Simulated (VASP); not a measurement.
# InSb3 (I4/mmm) in VASP: notebook

Runs on InSb3. Level: r2SCAN. Tasks: single point.

Everything below comes from runs of VASP 6.6.1. Logs are shortened: lines on timing, memory, paths and dates and some standing lists are left out, and cuts for length are marked.

**1. The cell of the first run**

The structure is tetragonal, space group I4/mmm (No. 139). The conventional cell has a = 5.366 Å, b = 5.366 Å, c = 7.817 Å, α = 90.00°, β = 90.00°, γ = 90.00°. In (site symmetry 4/mmm) has 14 Sb at 3.32 to 3.91 Å within 4.4 Å. Within 4.4 Å of Sb (site symmetry -4m2) lie 4 In at 3.32 Å and 10 Sb at 3.32 to 3.91 Å. Within 4.4 Å of Sb (site symmetry 4/mmm) lie 8 Sb at 3.32 Å and 6 In at 3.79 to 3.91 Å.

**2. Single point, r2SCAN**

File POSCAR:

```
InSb3
1.0
    0.0000000000      3.7945550000      3.9083916500
    3.7945550000      0.0000000000      3.9083916500
    3.7945550000      3.7945550000      0.0000000000
In Sb
1 3
Direct
    0.0000000000      0.0000000000      0.0000000000
    0.2500000000      0.2500000000      0.2500000000
    0.7500000000      0.7500000000      0.7500000000
    0.5000000000      0.5000000000      0.5000000000
```

File INCAR.step1:

```
  PREC = Accurate
  ENCUT = 550
  ISMEAR = -1
  SIGMA = 0.01
  LREAL = False
  LASPH = True
  NELM = 120
  NBANDS = 22
  GGA = PE
  ALGO = Normal
  EDIFF = 1E-5
  LWAVE = True
  LCHARG = False
  GGA_COMPAT = False
```

File INCAR.step2:

```
  PREC = Accurate
  ENCUT = 550
  EDIFF = 1E-6
  ISMEAR = -1
  SIGMA = 0.01
  LREAL = False
  LASPH = True
  NELM = 120
  ALGO = Normal
  ISIF = 2
  LWAVE = False
  LCHARG = True
  METAGGA = R2SCAN
  LMIXTAU = True
  LELF = True
  LVHAR = True
  NBANDS = 22
  ISTART = 1
  GGA_COMPAT = False
```

File KPOINTS:

```
Automatic mesh
0
Gamma
  4 4 4
```

Potentials or basis: VASP PAW PBE potentials, release 64 (In_d, Sb).

Launch:

```bash
cat potpaw_PBE.64/In_d/POTCAR potpaw_PBE.64/Sb/POTCAR > POTCAR
cp INCAR.step1 INCAR
mpirun -np 1 vasp_std > vasp.out
cp INCAR.step2 INCAR
mpirun -np 1 vasp_std > vasp.out
```

OUTCAR:

```text
PREC = Accurate
   ENCUT = 550
   EDIFF = 1E-6
   ISMEAR = -1
   LREAL = False
   LASPH = True
   NELM = 120
   ISIF = 2
   METAGGA = R2SCAN
   ISTART = 1

 ion  position               nearest neighbor table
   1  0.000  0.000  0.000-   3 3.32   3 3.32   2 3.32   3 3.32   2 3.32   2 3.32   3 3.32   2 3.32
                             4 3.79   4 3.79   4 3.79   4 3.79
   2  0.250  0.250  0.250-   1 3.32   1 3.32   1 3.32   4 3.32   4 3.32   4 3.32   1 3.32   4 3.32

   3  0.750  0.750  0.750-   4 3.32   4 3.32   1 3.32   4 3.32   1 3.32   1 3.32   4 3.32   1 3.32

   4  0.500  0.500  0.500-   2 3.32   2 3.32   2 3.32   3 3.32   3 3.32   3 3.32   2 3.32   3 3.32
                             1 3.79   1 3.79   1 3.79   1 3.79

  LATTYP: Found a body centered tetragonal cell.
 ALAT       =     5.3663111442
 C/A-ratio  =     1.4566399692

  Lattice vectors:

 A1 = (  -3.7945550000,   0.0000000000,   3.9083916500)
 A2 = (   3.7945550000,   0.0000000000,   3.9083916500)
 A3 = (   0.0000000000,   3.7945550000,  -3.9083916500)

Analysis of symmetry for initial positions (statically):
=====================================================================
 Subroutine PRICEL returns:
 Original cell was already a primitive cell.

 Routine SETGRP: Setting up the symmetry group for a
 body centered tetragonal supercell.

 Subroutine GETGRP returns: Found 16 space group operations
 (whereof 16 operations were pure point group operations)
 out of a pool of 16 trial point group operations.

The static configuration has the point symmetry D_4h.

Analysis of symmetry for dynamics (positions and initial velocities):
=====================================================================
 Subroutine PRICEL returns:
 Original cell was already a primitive cell.

 Routine SETGRP: Setting up the symmetry group for a
 body centered tetragonal supercell.

 Subroutine GETGRP returns: Found 16 space group operations
 (whereof 16 operations were pure point group operations)
 out of a pool of 16 trial point group operations.

The dynamic configuration has the point symmetry D_4h.

 Subroutine INISYM returns: Found 16 space group operations
 (whereof 16 operations are pure point group operations),
 and found     1 'primitive' translations

----------------------------------------------------------------------------------------

                                     Primitive cell

  volume of cell :     112.5511

  direct lattice vectors                    reciprocal lattice vectors
     0.000000000  3.794555000  3.908391650    -0.131767757  0.131767757  0.127929861
     3.794555000  0.000000000  3.908391650     0.131767757 -0.131767757  0.127929861
     3.794555000  3.794555000  0.000000000     0.131767757  0.131767757 -0.127929861

  length of vectors
     5.447400567  5.447400567  5.366311144     0.226034362  0.226034362  0.226034362

  position of ions in fractional coordinates (direct lattice)
     0.000000000  0.000000000  0.000000000
     0.250000000  0.250000000  0.250000000
     0.750000000  0.750000000  0.750000000
     0.500000000  0.500000000  0.500000000

  ion indices of the primitive-cell ions
   primitive index   ion index
                 1           1
                 2           2
                 3           3
                 4           4

----------------------------------------------------------------------------------------

 KPOINTS: Automatic mesh

Automatic generation of k-mesh.
 Grid dimensions read from file:
 generate k-points for:    4    4    4

 Generating k-lattice:

  Cartesian coordinates                     Fractional coordinates (reciprocal lattice)
    -0.032941939  0.032941939  0.031982465     0.250000000  0.000000000  0.000000000
     0.032941939 -0.032941939  0.031982465     0.000000000  0.250000000  0.000000000
     0.032941939  0.032941939 -0.031982465     0.000000000  0.000000000  0.250000000

  Length of vectors
     0.056508590  0.056508590  0.056508590

  Shift w.r.t. Gamma in fractional coordinates (k-lattice)
     0.000000000  0.000000000  0.000000000

 Subroutine IBZKPT returns following result:
 ===========================================

 Found     13 irreducible k-points:

 Following reciprocal coordinates:
            Coordinates               Weight
  0.000000  0.000000  0.000000      1.000000
  0.250000  0.000000  0.000000      8.000000
  0.500000  0.000000  0.000000      4.000000
  0.250000  0.250000  0.000000      2.000000
  0.500000  0.250000  0.000000      8.000000
 -0.250000  0.250000  0.000000      4.000000
  0.500000  0.500000  0.000000      1.000000
  0.250000  0.000000  0.250000      4.000000
  0.500000  0.000000  0.250000     16.000000
 -0.250000  0.000000  0.250000      8.000000
 -0.250000  0.500000  0.250000      4.000000
  0.500000  0.000000  0.500000      2.000000
 -0.250000  0.250000  0.500000      2.000000
   k-points           NKPTS =     13   k-points in BZ     NKDIM =     13   number of bands    NBANDS=     22
   number of dos      NEDOS =    301   number of ions     NIONS =      4
   total plane-waves  NPLWV =  74088
   dimension x,y,z NGX =    42 NGY =   42 NGZ =   42
   dimension x,y,z NGXF=    84 NGYF=   84 NGZF=   84
   ions per type =               1   3
   NGX,Y,Z   is equivalent  to a cutoff of  12.82, 12.82, 13.01 a.u.
   NGXF,Y,Z  is equivalent  to a cutoff of  25.64, 25.64, 26.02 a.u.
 SYSTEM =  unknown system
   PREC   = accura    normal or accurate (medium, high low for compatibility)
   ISTART =      1    job   : 0-new  1-cont  2-samecut
   ICHARG =      0    charge: 1-file 2-atom 10-const
   ISPIN  =      1    spin polarized calculation?
   LNONCOLLINEAR =      F non collinear calculations
   LSORBIT =      F    spin-orbit coupling
   LASPH  =      T    aspherical Exc in radial PAW
   ENCUT  =  550.0 eV  40.42 Ry    6.36 a.u.  10.42 10.42 10.26*2*pi/ulx,y,z
   NELM   =    120;   NELMIN=  2; NELMDL=  0     # of ELM steps
   EDIFF  = 0.1E-05   stopping-criterion for ELM
   LREAL  =      F    real-space projection
   EDIFFG = 0.1E-04   stopping-criterion for IOM
   NSW    =      0    number of steps for IOM
   IBRION =     -1    ionic relax: 0-MD 1-quasi-New 2-CG
   NFREE  =      0    steps in history (QN), initial steepest desc. (CG)
   ISIF   =      2    stress and relaxation
   ISYM   =      2    0-nonsym 1-usesym 2-fastsym
   POTIM  = 0.5000    time-step for ionic-motion
   TEBEG  =    0.0;   TEEND  =   0.0 temperature during run
   PSTRESS=    0.0 pullay stress
   NELECT =      28.0000    total number of electrons
   NUPDOWN=      -1.0000    fix difference up-down
   EMIN   =  10.00;   EMAX   =-10.00  energy-range for DOS
   EFERMI =   0.00;   METHOD = LEGACY
   ISMEAR =    -1;   SIGMA  =   0.01  broadening in eV -4-tet -1-fermi 0-gaus
   EFERMI_NEDOS =   21; number of points for ismear=-14 and -15
   IALGO  =     38    algorithm
   IMIX   =      4    mixing-type and parameters
     AMIX     =   0.40;   BMIX     =  1.00
     AMIX_MAG =   1.60;   BMIX_MAG =  1.00
  volume/ion in A,a.u.               =      28.14       189.88
  Fermi-wavevector in a.u.,A,eV,Ry     =   1.029621  1.945702 14.423813  1.060120
  Thomas-Fermi vector in A             =   2.163678
   LORBIT       =      0    0 simple, 1 ext, 2 COOP (PROOUT), +10 PAW based schemes
   METAGGA = R2SCAN    functional components
   LHFCALC =     F    Hartree Fock is set to
   AEXX    =    0.0000 exact exchange contribution
   IVDW    =     0    specifies the selected vdW correction
   LEPSILON=     F    determine dielectric tensor
   LRPA    =     F    only Hartree local field effects (RPA)
 non-spin polarized calculation
  energy-cutoff  :      550.00
  volume of cell :      112.55
 maximum number of plane-waves:      3319
 NGX is ok and might be reduce to    42

 number of electron      28.0000001 magnetization

 Free energy of the ion-electron system (eV)
  ---------------------------------------------------
  ext. energy  EPLUGINS =         0.00000000
  ---------------------------------------------------
  free energy    TOTEN  =       -98.40985372 eV

  energy without entropy =      -98.40649019  energy(sigma->0) =      -98.40817196

 E-fermi :   7.5984     XC(G=0): -10.5923

 val. band max:        7.4884578537   @ k =   0.2500   0.0000   0.0000
 cond. band min:       7.6068293233   @ k =   0.5000   0.0000   0.2500
 fundamental gap:      0.1183714696
 Fermi energy:         7.5984274723

 k-point     1 :       0.0000    0.0000    0.0000
  band No.  band energies     occupation
      1      -7.5852      2.00000
      2      -7.5852      2.00000
      3      -7.5808      2.00000
      4      -7.5539      2.00000
      5      -7.5490      2.00000
      6      -5.0624      2.00000
[... 14 lines left out ...]
     21      14.2846      0.00000
     22      14.4477      0.00000

 k-point     2 :       0.2500    0.0000    0.0000
  band No.  band energies     occupation
      1      -7.5911      2.00000
      2      -7.5824      2.00000
      3      -7.5790      2.00000
      4      -7.5543      2.00000
      5      -7.5499      2.00000
      6      -4.5947      2.00000
[... 14 lines left out ...]
     21      12.9054      0.00000
     22      13.4478      0.00000

 k-point     3 :       0.5000    0.0000    0.0000
  band No.  band energies     occupation
      1      -7.5986      2.00000
      2      -7.5800      2.00000
      3      -7.5770      2.00000
      4      -7.5541      2.00000
      5      -7.5505      2.00000
      6      -3.5799      2.00000
[... 14 lines left out ...]
     21      13.4114      0.00000
     22      16.1003      0.00000

 k-point     4 :       0.2500    0.2500    0.0000
  band No.  band energies     occupation
      1      -7.5912      2.00000
      2      -7.5799      2.00000
      3      -7.5799      2.00000
      4      -7.5580      2.00000
      5      -7.5479      2.00000
      6      -4.4622      2.00000
[... 14 lines left out ...]
     21      12.4327      0.00000
     22      12.4327      0.00000

 k-point     5 :       0.5000    0.2500    0.0000
  band No.  band energies     occupation
      1      -7.5936      2.00000
      2      -7.5822      2.00000
      3      -7.5770      2.00000
      4      -7.5592      2.00000
      5      -7.5489      2.00000
      6      -3.4740      2.00000
[... 14 lines left out ...]
     21      13.0077      0.00000
     22      14.3092      0.00000

 k-point     6 :      -0.2500    0.2500    0.0000
  band No.  band energies     occupation
      1      -7.5931      2.00000
      2      -7.5815      2.00000
      3      -7.5793      2.00000
      4      -7.5555      2.00000
      5      -7.5511      2.00000
      6      -3.8232      2.00000
[... 14 lines left out ...]
     21      13.1395      0.00000
     22      14.9783      0.00000

 k-point     7 :       0.5000    0.5000    0.0000
  band No.  band energies     occupation
      1      -7.6018      2.00000
      2      -7.5743      2.00000
      3      -7.5743      2.00000
      4      -7.5637      2.00000
      5      -7.5469      2.00000
      6      -2.9330      2.00000
[... 14 lines left out ...]
     21      12.6579      0.00000
     22      13.4074      0.00000

 k-point     8 :       0.2500    0.0000    0.2500
  band No.  band energies     occupation
      1      -7.5969      2.00000
      2      -7.5802      2.00000
      3      -7.5750      2.00000
      4      -7.5556      2.00000
      5      -7.5507      2.00000
      6      -4.4247      2.00000
[... 14 lines left out ...]
     21      12.2351      0.00000
     22      12.6291      0.00000

 k-point     9 :       0.5000    0.0000    0.2500
  band No.  band energies     occupation
      1      -7.5992      2.00000
      2      -7.5811      2.00000
      3      -7.5735      2.00000
      4      -7.5572      2.00000
      5      -7.5515      2.00000
      6      -3.4123      2.00000
[... 14 lines left out ...]
     21      12.9932      0.00000
     22      14.2157      0.00000

 k-point    10 :      -0.2500    0.0000    0.2500
  band No.  band energies     occupation
      1      -7.5901      2.00000
      2      -7.5872      2.00000
      3      -7.5764      2.00000
      4      -7.5553      2.00000
      5      -7.5518      2.00000
      6      -3.8565      2.00000
[... 14 lines left out ...]
     21      13.4010      0.00000
     22      14.5341      0.00000

 k-point    11 :      -0.2500    0.5000    0.2500
  band No.  band energies     occupation
      1      -7.5924      2.00000
      2      -7.5860      2.00000
      3      -7.5746      2.00000
      4      -7.5599      2.00000
      5      -7.5502      2.00000
      6      -2.4815      2.00000
[... 14 lines left out ...]
     21      11.9428      0.00000
     22      15.8987      0.00000

 k-point    12 :       0.5000    0.0000    0.5000
  band No.  band energies     occupation
      1      -7.6088      2.00000
      2      -7.5749      2.00000
      3      -7.5688      2.00000
      4      -7.5619      2.00000
      5      -7.5501      2.00000
      6      -2.7698      2.00000
[... 14 lines left out ...]
     21      13.0494      0.00000
     22      13.4578      0.00000

 k-point    13 :      -0.2500    0.2500    0.5000
  band No.  band energies     occupation
      1      -7.5925      2.00000
      2      -7.5925      2.00000
      3      -7.5688      2.00000
      4      -7.5578      2.00000
      5      -7.5534      2.00000
      6      -2.4591      2.00000
[... 14 lines left out ...]
     21      12.1321      0.00000
     22      15.5854      0.00000

------------------------ aborting loop because EDIFF is reached ----------------------------------------

  FORCE on cell =-STRESS in cart. coord.  units (eV):
  Direction    XX          YY          ZZ          XY          YZ          ZX
  --------------------------------------------------------------------------------------
  -------------------------------------------------------------------------------------
  Total       -3.0369025     -3.0369025     -1.2973601      0.0000000      0.0000000     -0.0000000
  in kB      -43.2306389    -43.2306389    -18.4680629      0.0000000      0.0000000     -0.0000000
  external PRESSURE =     -34.9764469 kB  Pullay stress =       0.0000000 kB

 VOLUME and BASIS-vectors are now :
 -----------------------------------------------------------------------------
  energy-cutoff  :      550.00
  volume of cell :      112.55
      direct lattice vectors                 reciprocal lattice vectors
     0.000000000  3.794555000  3.908391650    -0.131767757  0.131767757  0.127929861
     3.794555000  0.000000000  3.908391650     0.131767757 -0.131767757  0.127929861
     3.794555000  3.794555000  0.000000000     0.131767757  0.131767757 -0.127929861

 POSITION                                       TOTAL-FORCE (eV/Angst)
 -----------------------------------------------------------------------------------
      0.00000      0.00000      0.00000         0.000000     -0.000000     -0.000000
      1.89728      1.89728      1.95420        -0.000000     -0.000000     -0.000000
      5.69183      5.69183      5.86259         0.000000      0.000000      0.000000
      3.79455      3.79455      3.90839         0.000000     -0.000000     -0.000000
 -----------------------------------------------------------------------------------
    total drift:                               -0.000000      0.000000      0.000000

  FREE ENERGIE OF THE ION-ELECTRON SYSTEM (eV)
  ---------------------------------------------------
  free  energy   TOTEN  =       -98.4098537238 eV

  energy  without entropy=      -98.4064901872  energy(sigma->0) =      -98.40817196
```

Run time: 2.7 min. Hardware: 1 thread of Intel Xeon 8481C, shared host; peak memory 0.3 GiB.

What came out:

```yaml
Free_energy: -98.4099 eV
Pressure: -3.5 GPa
Band_gap_on_the_k_mesh: zero (bands 14 and 15 overlap by 3.59 eV)
```

Stress tensor (GPa, compression positive):
```
-4.32  0.00  0.00
 0.00 -4.32  0.00
 0.00  0.00 -1.85
```

Levels at points of the mesh, in eV from the Fermi level:
```csv
k point,band 10,band 11,band 12,band 13,band 14,band 15,band 16,band 17,band 18,band 19
"(0.00, 0.00, 0.00)",-2.65,-2.62,-2.47,-2.47,-2.42,-2.38,-0.88,-0.64,-0.64,3.77
"(0.50, 0.00, 0.00)",-3.62,-3.52,-2.72,-2.63,-0.31,-0.20,1.80,2.06,3.11,3.35
"(0.50, 0.50, 0.00)",-5.17,-5.17,0.43,0.84,0.84,1.39,1.48,1.78,1.78,4.08
"(0.50, 0.00, 0.50)",-5.27,-5.20,0.26,0.51,0.97,1.15,1.49,1.70,1.97,4.32
```

Caveat: the cell stands under tension; the PAW data sets were made with another functional, which shifts forces and pressure a little; spin-orbit coupling is left out, which moves the levels of the heavy elements.

**3. Single point, r2SCAN**

This run uses another cell than the first one, of 27.73 Å³/atom.

POSCAR, as its differences from that of step 2:

```diff
@@ -2,4 +2,4 @@
 1.0
-    0.0000000000      3.7945550000      3.9083916500
-    3.7945550000      0.0000000000      3.9083916500
+    0.0000000000      3.7945550000      3.8514733250
+    3.7945550000      0.0000000000      3.8514733250
     3.7945550000      3.7945550000      0.0000000000
```

File INCAR.step1:

```
  ALGO = Normal
  EDIFF = 1E-5
  ENCUT = 550
  GGA = PE
  GGA_COMPAT = F
  ISMEAR = -1
  LASPH = T
  LCHARG = F
  LREAL = F
  LWAVE = T
  NBANDS = 22
  NELM = 120
  PREC = Accurate
  SIGMA = 0.01
```

File INCAR.step2:

```
  ALGO = Normal
  EDIFF = 1E-6
  ENCUT = 550
  GGA_COMPAT = F
  ISIF = 2
  ISMEAR = -1
  ISTART = 1
  LASPH = T
  LCHARG = F
  LMIXTAU = T
  LREAL = F
  LWAVE = F
  METAGGA = R2SCAN
  NBANDS = 22
  NELM = 120
  PREC = Accurate
  SIGMA = 0.01
```

File KPOINTS:

```
k-points
0
Gamma
  4 4 4
```

Potentials or basis: VASP PAW PBE potentials, release 64 (In_d, Sb).

Launch:

```bash
cat potpaw_PBE.64/In_d/POTCAR potpaw_PBE.64/Sb/POTCAR > POTCAR
cp INCAR.step1 INCAR
mpirun -np 1 vasp_std > vasp.out
cp INCAR.step2 INCAR
mpirun -np 1 vasp_std > vasp.out
```

It took 3.1 min on 1 thread of Intel Xeon 8481C, shared host; peak memory 0.3 GiB.

It converged, with:

| Item | Value |
| --- | --- |
| Free energy | -98.4190 eV |
| Pressure | -2.8 GPa |
| Band gap on the k mesh | zero (bands 14 and 15 overlap by 3.46 eV) |

Stress tensor (GPa, compression positive):
```
-4.19  0.00  0.00
 0.00 -4.19  0.00
 0.00  0.00  0.00
```

Levels at points of the mesh, in eV from the Fermi level:
| k point | band 12 | band 13 | band 14 | band 15 | band 16 | band 17 |
| --- | --- | --- | --- | --- | --- | --- |
| (0.00, 0.00, 0.00) | -2.48 | -2.48 | -2.47 | -2.27 | -0.81 | -0.67 |
| (0.50, 0.00, 0.00) | -2.70 | -2.67 | -0.24 | -0.13 | 1.93 | 2.07 |
| (0.50, 0.50, 0.00) | 0.47 | 0.86 | 0.86 | 1.50 | 1.58 | 1.84 |
| (0.50, 0.00, 0.50) | 0.40 | 0.70 | 0.94 | 1.32 | 1.68 | 1.73 |

Caveat: the PAW data sets were made with another functional, which shifts forces and pressure a little; spin-orbit coupling is left out, which moves the levels of the heavy elements.

The gap in the log of VASP goes by the Fermi energy; the results here count the filled bands.